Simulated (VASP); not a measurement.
# Tl2S3 (P4/mmm) in VASP: a series of runs, part 2 of 2

VASP 6.6.1. Earlier steps stand in the parts before.

### Step 3. Single point, PBE

This run uses another cell than the first one, of 31.99 Å³/atom.

File INCAR:

```
SYSTEM = Tl2S3
PREC = Accurate
ENCUT = 520
EDIFF = 1E-6
ISMEAR = 0
SIGMA = 0.1
LREAL = .False.
LASPH = .True.
NELM = 60
ALGO = Normal
ISIF = 2
LWAVE = .False.
LCHARG = .False.
GGA = PE
NBANDS = 30
```

File KPOINTS:

```
Automatic mesh
0
Gamma
  4 4 2
  0 0 0
```

File POSCAR:

```
Tl2S3
1.0
    4.2998714200      0.0000000000      0.0000000000
    0.0000000000      4.2998714200      0.0000000000
    0.0000000000      0.0000000000      8.6514251100
Tl S
2 3
Direct
    0.0000000000      0.5000000000      0.0000000000
    0.5000000000      0.0000000000      0.0000000000
    0.0000000000      0.0000000000      0.2263543700
    0.0000000000      0.0000000000      0.7736456300
    0.5000000000      0.5000000000      0.5000000000
```

Potentials or basis: VASP PAW PBE potentials, release 64 (Tl_d, S).

On the command line:

```console
$ cat potpaw_PBE.64/Tl_d/POTCAR potpaw_PBE.64/S/POTCAR > POTCAR
$ mpirun -np 1 vasp_std > vasp.out
```

OUTCAR:

```text
SYSTEM = Tl2S3
   PREC = Accurate
   ENCUT = 520
   EDIFF = 1E-6
   ISMEAR = 0
   LREAL = .False.
   LASPH = .True.
   NELM = 60
   ISIF = 2
   GGA = PE

 ion  position               nearest neighbor table
   1  0.000  0.500  0.000-   3 2.91   4 2.91   3 2.91   4 2.91   2 3.04   2 3.04   2 3.04   2 3.04

   2  0.500  0.000  0.000-   3 2.91   4 2.91   3 2.91   4 2.91   1 3.04   1 3.04   1 3.04   1 3.04

   3  0.000  0.000  0.226-   1 2.91   2 2.91   1 2.91   2 2.91
[... 588 lines left out ...]
  --------------------------------------------------------------------------------------
  -------------------------------------------------------------------------------------
  Total        1.2623550      1.2623550     -3.8817242      0.0000000      0.0000000      0.0000000
  in kB       12.6442623     12.6442623    -38.8809322      0.0000000      0.0000000      0.0000000
  external PRESSURE =      -4.5308025 kB  Pullay stress =       0.0000000 kB

 VOLUME and BASIS-vectors are now :
 -----------------------------------------------------------------------------
  energy-cutoff  :      520.00
  volume of cell :      159.96
      direct lattice vectors                 reciprocal lattice vectors
     4.299871420  0.000000000  0.000000000     0.232565094  0.000000000  0.000000000
     0.000000000  4.299871420  0.000000000     0.000000000  0.232565094  0.000000000
     0.000000000  0.000000000  8.651425110     0.000000000  0.000000000  0.115587893

 POSITION                                       TOTAL-FORCE (eV/Angst)
 -----------------------------------------------------------------------------------
      0.00000      2.14994      0.00000         0.000000     -0.000000      0.000000
      2.14994      0.00000      0.00000         0.000000     -0.000000      0.000000
      0.00000      0.00000      1.95829         0.000000      0.000000     -0.107683
      0.00000      0.00000      6.69314        -0.000000      0.000000      0.107683
      2.14994      2.14994      4.32571         0.000000     -0.000000      0.000000
 -----------------------------------------------------------------------------------
    total drift:                                0.000000      0.000000     -0.000000

  FREE ENERGIE OF THE ION-ELECTRON SYSTEM (eV)
  ---------------------------------------------------
  free  energy   TOTEN  =       -11.8987720671 eV

  energy  without entropy=      -11.8394101758  energy(sigma->0) =      -11.86909112
```

OSZICAR:

```text
N       E                     dE             d eps       ncg     rms          rms(c)
DAV:   1     0.237214290984E+03    0.23721E+03   -0.20840E+04   736   0.128E+03
DAV:   2     0.184186588563E+00   -0.23703E+03   -0.23254E+03   884   0.265E+02
DAV:   3    -0.125037150611E+02   -0.12688E+02   -0.12460E+02   852   0.526E+01
DAV:   4    -0.127297833049E+02   -0.22607E+00   -0.22508E+00   792   0.780E+00
DAV:   5    -0.127352810793E+02   -0.54978E-02   -0.54963E-02   878   0.122E+00    0.903E+00
DAV:   6    -0.140378991768E+02   -0.13026E+01   -0.30909E+01   806   0.855E+00    0.123E+01
DAV:   7    -0.119741478015E+02    0.20638E+01   -0.14088E+01   786   0.354E+00    0.604E+00
DAV:   8    -0.119152952799E+02    0.58853E-01   -0.88860E-01   770   0.179E+00    0.295E+00
DAV:   9    -0.119054514733E+02    0.98438E-02   -0.22211E-01   762   0.105E+00    0.735E-01
DAV:  10    -0.118981979561E+02    0.72535E-02   -0.25311E-02   804   0.381E-01    0.265E-01
DAV:  11    -0.118985311007E+02   -0.33314E-03   -0.13949E-03   780   0.153E-01    0.123E-01
DAV:  12    -0.118987389123E+02   -0.20781E-03   -0.55649E-04   798   0.794E-02    0.495E-02
DAV:  13    -0.118987714142E+02   -0.32502E-04   -0.23731E-04   824   0.361E-02    0.288E-02
DAV:  14    -0.118987697346E+02    0.16796E-05   -0.38153E-05   784   0.188E-02    0.603E-03
DAV:  15    -0.118987717726E+02   -0.20380E-05   -0.39584E-06   734   0.794E-03    0.490E-03
DAV:  16    -0.118987720671E+02   -0.29453E-06   -0.95997E-07   528   0.337E-03
   1 F= -.11898772E+02 E0= -.11869091E+02  d E =-.593619E-01
```

stdout:

```text
POSCAR found type information on POSCAR TlS
 POSCAR found :  2 types and       5 ions
 scaLAPACK will be used
 LDA part: xc-table for (Slater+PW92), standard interpolation
 POSCAR, INCAR and KPOINTS ok, starting setup
 FFT: planning ... GRIDC
 FFT: planning ... GRID_SOFT
 FFT: planning ... GRID
 WAVECAR not read
 entering main loop
```

Wall time 24 s (1 thread of Intel Xeon 6975P-C (Granite Rapids), shared host); peak memory 0.25 GiB.

What came out:

- Free energy: -11.8988 eV
- Pressure: -0.5 GPa
- Largest force: 0.108 eV/Å
- Band gap on the k mesh: zero (bands 22 and 23 overlap by 0.52 eV)

Forces in eV/Å, atoms in the order of the input:
```
Tl   0.000  0.000  0.000
Tl   0.000  0.000  0.000
S    0.000  0.000 -0.108
S    0.000  0.000  0.108
S    0.000  0.000  0.000
```

Caveat: the k points lie up to 0.37 Å⁻¹ apart, too coarse for converged energies and pressures of a metal; spin-orbit coupling is left out, which moves the levels of the heavy elements.

### Step 4. Relaxation of cell and atoms, PBE

This run uses another cell than the first one, of 31.99 Å³/atom.

File INCAR:

```
SYSTEM = Tl2S3
PREC = Accurate ; ENCUT = 600
EDIFF = 1E-7 ; ISMEAR = 0
SIGMA = 0.1 ; LREAL = .False.
LASPH = .True. ; NELM = 60
ALGO = Normal ; ISIF = 3
LWAVE = .False. ; LCHARG = .False.
GGA = PE ; IBRION = 2
NSW = 90 ; EDIFFG = -0.04
```

KPOINTS is that of step 3.

POSCAR is that of step 3.

On the command line:

```console
$ cat potpaw_PBE.64/Tl_d/POTCAR potpaw_PBE.64/S/POTCAR > POTCAR
$ mpirun -np 1 vasp_std > vasp.out
```

It took 9.4 min on 1 thread of Intel Xeon 6975P-C (Granite Rapids), shared host; peak memory 0.33 GiB.

Results (log left out):

| Item | Value |
| --- | --- |
| Free energy | -15.1267 eV |
| Relaxed volume | 33.69 Å³/atom |
| Relaxed cell | a = 5.996 Å, b = 5.996 Å, c = 4.686 Å, α = 90.00°, β = 90.00°, γ = 90.00° |
| Space group after relaxing (to 0.1 Å) | P4/mmm (No. 123) |
| Energy gained by relaxing | 645.5 meV/atom |
| Ionic steps | 31 |
| Pressure after relaxing | 0.0 GPa |
| Largest force after relaxing | 0.005 eV/Å |
| Band gap on the k mesh | zero (bands 22 and 23 overlap by 0.45 eV) |

Forces on the atoms (eV/Å):
```
Tl   0.000  0.000  0.000
Tl   0.000  0.000  0.000
S    0.000  0.000 -0.005
S    0.000  0.000  0.005
S    0.000  0.000  0.000
```

Stress tensor (GPa, compression positive):
```
 0.07  0.00  0.00
 0.00  0.07  0.00
 0.00  0.00 -0.13
```

The path:
```tsv
step	energy change (eV)	largest force (eV/Å)	pressure (GPa)	volume (Å³)
1	0.0000	0.1082	-0.42	159.96
2	-0.1523	0.1741	-0.21	157.90
3	-0.3127	0.6889	0.30	153.69
4	-0.4353	1.6079	2.88	142.81
5	-1.2760	2.7754	15.95	110.40
6	-1.2571	1.5819	4.56	132.45
7	-1.7943	0.5130	7.80	122.18
8	-1.8102	0.0971	10.83	116.48
9	-1.8577	0.0943	10.67	116.78
10	-1.9223	0.9020	10.27	117.60
11	-1.9929	0.6825	9.53	118.70
12	-2.1738	0.0723	7.53	122.03
13	-2.4146	0.9700	4.39	128.89
14	-2.5428	2.3729	0.53	143.36
15	-2.6601	1.9184	0.25	146.86
16	-2.9554	1.2859	0.61	157.58
17	-2.8788	4.1742	1.40	180.38
18	-3.1048	0.1137	0.75	165.88
19	-3.1128	0.8373	0.79	169.08
20	-3.1136	0.6945	0.76	168.48
21	-3.1453	0.5819	0.19	173.10
22	-3.1568	0.4526	-0.41	178.93
23	-3.1721	0.0811	-0.53	177.53
24	-3.1829	0.5346	-0.70	175.09
25	-3.1900	0.5040	-0.63	174.20
26	-3.2080	0.4123	-0.42	171.51
27	-3.2243	0.2450	0.12	166.17
28	-3.2260	0.0610	0.16	166.66
29	-3.2264	0.0643	0.18	166.98
30	-3.2269	0.0470	0.14	167.35
31	-3.2277	0.0046	0.00	168.44
```

Final structure:
```
CELL_PARAMETERS angstrom
5.99570 0.00000 0.00000
0.00000 5.99570 0.00000
0.00000 0.00000 4.68566
ATOMIC_POSITIONS crystal
Tl 0.00000 0.50000 0.00000
Tl 0.50000 0.00000 0.00000
S 0.00000 0.00000 0.20834
S 0.00000 0.00000 0.79166
S 0.50000 0.50000 0.50000
```

Levels at points of the mesh, in eV from the Fermi level:
```tsv
k point	band 20	band 21	band 22	band 23	band 24	band 25
(0.00, 0.00, 0.00)	-0.58	-0.27	0.19	0.19	4.32	4.32
(0.50, 0.00, 0.00)	-0.51	0.07	0.16	0.19	2.99	3.16
(0.50, 0.50, 0.00)	-0.23	-0.10	0.13	0.13	1.35	2.12
(0.00, 0.00, 0.50)	-1.21	-0.16	-0.07	-0.07	2.00	2.30
(0.50, 0.00, 0.50)	-1.09	-0.73	-0.50	-0.26	2.25	2.84
(0.50, 0.50, 0.50)	-1.50	-1.39	-0.08	-0.08	2.30	2.71
```

Caveat: the k points lie up to 0.67 Å⁻¹ apart in the final cell; a cell axis changed by over 15 % at a fixed basis, so the end point is rough; spin-orbit coupling is left out, which moves the levels of the heavy elements.

### Step 5. The runs side by side

| task | cell | cutoff (eV) | gap on the mesh (eV) | pressure (GPa) | largest force (eV/Å) |
| --- | --- | --- | --- | --- | --- |
| single point | a = 5.474, b = 5.474, c = 4.871 Å, 5 atoms, atomic positions A | 520 | none | -0.2 | 0.23 |
| single point | a = 4.300, b = 4.300, c = 8.651 Å, 5 atoms, atomic positions B | 520 | none | -0.5 | 0.11 |
| relaxation of cell and atoms | relaxed from a = 4.300, b = 4.300, c = 8.651 Å, 5 atoms, atomic positions B | 600 | none | 0.0 | - |

Alike in all rows: level PBE; potentials or basis VASP PAW PBE potentials, release 64 (Tl_d, S); no spin polarisation; k mesh 4 × 4 × 2; smearing gaussian 0.1 eV.

Caveats: all runs use coarse meshes; spin-orbit coupling is left out, which moves the levels of the heavy elements; a cell axis changed by over 15 % at a fixed basis, so the end point is rough (at least some runs).

Total energies depend on the potentials used, so only differences within one code and one set of settings carry meaning.
